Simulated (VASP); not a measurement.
# CdSe in VASP: single point with PBE

Aim: the single point of CdSe with PBE.

Program: VASP 6.6.1. These are calculated values, not measurements. Logs are shortened: lines on timing, memory, paths and dates and some standing lists are left out, and cuts for length are marked.

## 1. The cell of the first run

The typed cell holds 4 atoms: a = 4.725 Å, b = 4.725 Å, c = 7.617 Å, α = 90.00°, β = 90.00°, γ = 60.00°.

## 2. Single point, PBE

The input, INCAR:

```
PREC     = Accurate       # precision mode
ENCUT    = 500            # plane-wave cutoff, eV
EDIFF    = 1E-6           # SCF threshold, eV
ISMEAR   = 1              # smearing method
SIGMA    = 0.0779         # smearing width, eV
LREAL    = F              # projectors in reciprocal space
LASPH    = T              # aspherical terms in the spheres
NELM     = 120            # most SCF steps
ALGO     = Normal         # electronic algorithm
ISIF     = 2              # what is computed and relaxed
LWAVE    = F              # write WAVECAR
LCHARG   = T              # write CHGCAR
GGA      = PE             # functional
LELF     = T              # ELF
LVHAR    = T            
NBANDS   = 26             # bands
GGA_COMPAT= F
```

The input, KPOINTS:

```
Automatic mesh
0
Gamma
  6 6 4
```

The input, POSCAR:

```
CdSe
1.0
    2.3625260000      4.0920130000      0.0000000000
   -2.3625260000      4.0920130000      0.0000000000
    0.0000000000      0.0000000000      7.6172890000
Se Cd
2 2
Direct
    0.3333000000      0.3334000000      0.3820000000
    0.6666000000      0.6667000000      0.8820000000
    0.3333000000      0.3334000000      0.0000000000
    0.6666000000      0.6667000000      0.5000000000
```

Potentials or basis: VASP PAW PBE potentials, release 64 (Se, Cd).

The run is started by

```sh
cat potpaw_PBE.64/Se/POTCAR potpaw_PBE.64/Cd/POTCAR > POTCAR
mpirun -np 1 vasp_std > vasp.out
```

OUTCAR:

```text
PREC = Accurate
   ENCUT = 500
   EDIFF = 1E-6
   ISMEAR = 1
   LREAL = F
   LASPH = T
   NELM = 120
   ISIF = 2
   GGA = PE

 ion  position               nearest neighbor table
   1  0.333  0.333  0.382-   4 2.87   4 2.87   4 2.87   3 2.91
   2  0.667  0.667  0.882-   3 2.87   3 2.87   3 2.87   4 2.91
   3  0.333  0.333  0.000-   2 2.87   2 2.87   2 2.87   1 2.91
   4  0.667  0.667  0.500-   1 2.87   1 2.87   1 2.87   2 2.91

  LATTYP: Found a hexagonal cell.
 ALAT       =     4.7250502106
 C/A-ratio  =     1.6121075249

  Lattice vectors:

 A1 = (   2.3625260000,  -4.0920130000,   0.0000000000)
 A2 = (   2.3625260000,   4.0920130000,   0.0000000000)
 A3 = (   0.0000000000,   0.0000000000,   7.6172890000)

Analysis of symmetry for initial positions (statically):
=====================================================================
 Subroutine PRICEL returns:
 Original cell was already a primitive cell.

 Routine SETGRP: Setting up the symmetry group for a
 hexagonal supercell.

 Subroutine GETGRP returns: Found  4 space group operations
 (whereof  1 operations were pure point group operations)
 out of a pool of 24 trial point group operations.

The static configuration has the point symmetry C_1 .
 The point group associated with its full space group is C_2v.

Analysis of symmetry for dynamics (positions and initial velocities):
=====================================================================
 Subroutine PRICEL returns:
 Original cell was already a primitive cell.

 Routine SETGRP: Setting up the symmetry group for a
 hexagonal supercell.

 Subroutine GETGRP returns: Found  4 space group operations
 (whereof  1 operations were pure point group operations)
 out of a pool of 24 trial point group operations.

The dynamic configuration has the point symmetry C_1 .
 The point group associated with its full space group is C_2v.

 Subroutine INISYM returns: Found  4 space group operations
 (whereof  1 operations are pure point group operations),
 and found     1 'primitive' translations

----------------------------------------------------------------------------------------

                                     Primitive cell

  volume of cell :     147.2801

  direct lattice vectors                    reciprocal lattice vectors
     2.362526000  4.092013000  0.000000000     0.211637883  0.122189250  0.000000000
    -2.362526000  4.092013000  0.000000000    -0.211637883  0.122189250  0.000000000
     0.000000000  0.000000000  7.617289000     0.000000000  0.000000000  0.131280302

  length of vectors
     4.725050211  4.725050211  7.617289000     0.244378408  0.244378408  0.131280302

  position of ions in fractional coordinates (direct lattice)
     0.333300000  0.333400000  0.382000000
     0.666600000  0.666700000  0.882000000
     0.333300000  0.333400000  0.000000000
     0.666600000  0.666700000  0.500000000

  ion indices of the primitive-cell ions
   primitive index   ion index
                 1           1
                 2           2
                 3           3
                 4           4

----------------------------------------------------------------------------------------

 KPOINTS: Automatic mesh

Automatic generation of k-mesh.
 Grid dimensions read from file:
 generate k-points for:    6    6    4

 Generating k-lattice:

  Cartesian coordinates                     Fractional coordinates (reciprocal lattice)
     0.035272980  0.020364875  0.000000000     0.166666667  0.000000000  0.000000000
    -0.035272980  0.020364875  0.000000000     0.000000000  0.166666667  0.000000000
     0.000000000  0.000000000  0.032820075     0.000000000  0.000000000  0.250000000

  Length of vectors
     0.040729735  0.040729735  0.032820075

  Shift w.r.t. Gamma in fractional coordinates (k-lattice)
     0.000000000  0.000000000  0.000000000

 Subroutine IBZKPT returns following result:
 ===========================================

 Found     39 irreducible k-points:

 Following reciprocal coordinates:
            Coordinates               Weight
  0.000000  0.000000  0.000000      1.000000
  0.166667  0.000000  0.000000      4.000000
  0.166667  0.166667  0.000000      2.000000
  0.333333  0.000000  0.000000      4.000000
  0.333333  0.333333  0.000000      2.000000
  0.500000 -0.000000  0.000000      2.000000
[... 16 lines left out ...]
  0.500000  0.166667  0.250000      8.000000
  0.333333  0.500000  0.250000      8.000000
 [... further k-points ...]
   k-points           NKPTS =     39   k-points in BZ     NKDIM =     39   number of bands    NBANDS=     26
   number of dos      NEDOS =    301   number of ions     NIONS =      4
   total plane-waves  NPLWV =  72576
   dimension x,y,z NGX =    36 NGY =   36 NGZ =   56
   dimension x,y,z NGXF=    72 NGYF=   72 NGZF=  112
   ions per type =               2   2
   NGX,Y,Z   is equivalent  to a cutoff of  12.67, 12.67, 12.22 a.u.
   NGXF,Y,Z  is equivalent  to a cutoff of  25.33, 25.33, 24.44 a.u.
 SYSTEM =  unknown system
   PREC   = accura    normal or accurate (medium, high low for compatibility)
   ISTART =      0    job   : 0-new  1-cont  2-samecut
   ICHARG =      2    charge: 1-file 2-atom 10-const
   ISPIN  =      1    spin polarized calculation?
   LNONCOLLINEAR =      F non collinear calculations
   LSORBIT =      F    spin-orbit coupling
   LASPH  =      T    aspherical Exc in radial PAW
   ENCUT  =  500.0 eV  36.75 Ry    6.06 a.u.   8.61  8.61 13.89*2*pi/ulx,y,z
   NELM   =    120;   NELMIN=  2; NELMDL= -5     # of ELM steps
   EDIFF  = 0.1E-05   stopping-criterion for ELM
   LREAL  =      F    real-space projection
   EDIFFG = 0.1E-04   stopping-criterion for IOM
   NSW    =      0    number of steps for IOM
   IBRION =     -1    ionic relax: 0-MD 1-quasi-New 2-CG
   NFREE  =      0    steps in history (QN), initial steepest desc. (CG)
   ISIF   =      2    stress and relaxation
   ISYM   =      2    0-nonsym 1-usesym 2-fastsym
   POTIM  = 0.5000    time-step for ionic-motion
   TEBEG  =    0.0;   TEEND  =   0.0 temperature during run
   PSTRESS=    0.0 pullay stress
   NELECT =      36.0000    total number of electrons
   NUPDOWN=      -1.0000    fix difference up-down
   EMIN   =  10.00;   EMAX   =-10.00  energy-range for DOS
   EFERMI =   0.00;   METHOD = LEGACY
   ISMEAR =     1;   SIGMA  =   0.08  broadening in eV -4-tet -1-fermi 0-gaus
   EFERMI_NEDOS =   21; number of points for ismear=-14 and -15
   IALGO  =     38    algorithm
   IMIX   =      4    mixing-type and parameters
     AMIX     =   0.40;   BMIX     =  1.00
     AMIX_MAG =   1.60;   BMIX_MAG =  1.00
  volume/ion in A,a.u.               =      36.82       248.47
  Fermi-wavevector in a.u.,A,eV,Ry     =   1.023594  1.934312 14.255427  1.047744
  Thomas-Fermi vector in A             =   2.157336
   LORBIT       =      0    0 simple, 1 ext, 2 COOP (PROOUT), +10 PAW based schemes
   GGA     = PE    functional components
   LHFCALC =     F    Hartree Fock is set to
   AEXX    =    0.0000 exact exchange contribution
   IVDW    =     0    specifies the selected vdW correction
   LEPSILON=     F    determine dielectric tensor
   LRPA    =     F    only Hartree local field effects (RPA)
 non-spin polarized calculation
 Methfessel and Paxton  Order N= 1 SIGMA  =   0.08
  energy-cutoff  :      500.00
  volume of cell :      147.28
 maximum number of plane-waves:      3772
 NGX is ok and might be reduce to    36

 number of electron      35.9999978 magnetization

 Free energy of the ion-electron system (eV)
  ---------------------------------------------------
  ext. energy  EPLUGINS =         0.00000000
  ---------------------------------------------------
  free energy    TOTEN  =       -10.39299701 eV

  energy without entropy =      -10.39333416  energy(sigma->0) =      -10.39310939

 E-fermi :  -0.7899     XC(G=0):  -7.7159

 val. band max:       -0.8187470987   @ k =   0.0000   0.0000   0.0000
 cond. band min:      -0.7359664551   @ k =   0.0000   0.0000   0.0000
 fundamental gap:      0.0827806435
 Fermi energy:        -0.7898590789

 k-point     1 :       0.0000    0.0000    0.0000
  band No.  band energies     occupation
      1     -12.2786      2.00000
      2     -12.0909      2.00000
      3      -8.2265      2.00000
      4      -8.2264      2.00000
      5      -8.2179      2.00000
      6      -8.1992      2.00000
[... 18 lines left out ...]
     25       5.7347      0.00000
     26       5.8505      0.00000

 k-point     2 :       0.1667    0.0000    0.0000
  band No.  band energies     occupation
      1     -12.2376      2.00000
      2     -12.0726      2.00000
      3      -8.2132      2.00000
      4      -8.2107      2.00000
      5      -8.1825      2.00000
      6      -8.1818      2.00000
[... 18 lines left out ...]
     25       5.6938      0.00000
     26       6.1741      0.00000

 k-point     3 :       0.1667    0.1667    0.0000
  band No.  band energies     occupation
      1     -12.2376      2.00000
      2     -12.0726      2.00000
      3      -8.2132      2.00000
      4      -8.2107      2.00000
      5      -8.1826      2.00000
      6      -8.1817      2.00000
[... 18 lines left out ...]
     25       5.6938      0.00000
     26       6.1734      0.00000

 k-point     4 :       0.3333    0.0000    0.0000
  band No.  band energies     occupation
      1     -12.1488      2.00000
      2     -12.0422      2.00000
      3      -8.1918      2.00000
      4      -8.1913      2.00000
      5      -8.1482      2.00000
      6      -8.1416      2.00000
[... 18 lines left out ...]
     25       6.3488      0.00000
     26       6.7672      0.00000
[... 496 lines left out ...]
      1     -12.1533      2.00000
      2     -12.0657      2.00000
      3      -8.1922      2.00000
      4      -8.1894      2.00000
      5      -8.1627      2.00000
      6      -8.1613      2.00000
[... 18 lines left out ...]
     25       6.0799      0.00000
     26       6.6070      0.00000

 k-point    23 :       0.5000    0.1667    0.2500
  band No.  band energies     occupation
      1     -12.0861      2.00000
      2     -12.0430      2.00000
      3      -8.1807      2.00000
      4      -8.1727      2.00000
      5      -8.1454      2.00000
      6      -8.1401      2.00000
[... 18 lines left out ...]
     25       6.3670      0.00000
     26       6.9432      0.00000

 k-point    24 :       0.3333    0.5000    0.2500
  band No.  band energies     occupation
      1     -12.0861      2.00000
      2     -12.0430      2.00000
      3      -8.1807      2.00000
      4      -8.1727      2.00000
      5      -8.1454      2.00000
      6      -8.1401      2.00000
[... 18 lines left out ...]
     25       6.3670      0.00000
     26       6.9430      0.00000

 [... further k-points ...]

------------------------ aborting loop because EDIFF is reached ----------------------------------------

  FORCE on cell =-STRESS in cart. coord.  units (eV):
  Direction    XX          YY          ZZ          XY          YZ          ZX
  --------------------------------------------------------------------------------------
  -------------------------------------------------------------------------------------
  Total       -5.3148103     -5.3143324     -4.9793185      0.0000000      0.0000000      0.0000000
  in kB      -57.8168358    -57.8116374    -54.1672095      0.0000000      0.0000000      0.0000000
  external PRESSURE =     -56.5985609 kB  Pullay stress =       0.0000000 kB

 VOLUME and BASIS-vectors are now :
 -----------------------------------------------------------------------------
  energy-cutoff  :      500.00
  volume of cell :      147.28
      direct lattice vectors                 reciprocal lattice vectors
     2.362526000  4.092013000  0.000000000     0.211637883  0.122189250  0.000000000
    -2.362526000  4.092013000  0.000000000    -0.211637883  0.122189250  0.000000000
     0.000000000  0.000000000  7.617289000     0.000000000  0.000000000  0.131280302

 POSITION                                       TOTAL-FORCE (eV/Angst)
 -----------------------------------------------------------------------------------
     -0.00024      2.72815      2.90980         0.000000     -0.000473     -0.061316
     -0.00024      5.45588      6.71845         0.000000      0.000473     -0.061316
     -0.00024      2.72815      0.00000         0.000000     -0.000331      0.061316
     -0.00024      5.45588      3.80864         0.000000      0.000331      0.061316
 -----------------------------------------------------------------------------------
    total drift:                                0.000000      0.000000     -0.000214

  FREE ENERGIE OF THE ION-ELECTRON SYSTEM (eV)
  ---------------------------------------------------
  free  energy   TOTEN  =       -10.3929970084 eV

  energy  without entropy=      -10.3933341585  energy(sigma->0) =      -10.39310939
```

It took 2.8 min on 1 thread of Intel Xeon 8481C, shared host; peak memory 0.33 GiB.

Results:

```yaml
Free_energy: -10.3930 eV
Pressure: -5.7 GPa
Largest_force: 0.061 eV/Å
Band_gap_on_the_k_mesh: 0.08 eV
```

Forces in eV/Å, atoms in the order of the input:
```
Se   0.000  0.000 -0.061
Se   0.000  0.000 -0.061
Cd   0.000  0.000  0.061
Cd   0.000  0.000  0.061
```

Caveat: the cell stands under tension; semilocal functionals underestimate gaps, and a narrow one can read as zero.
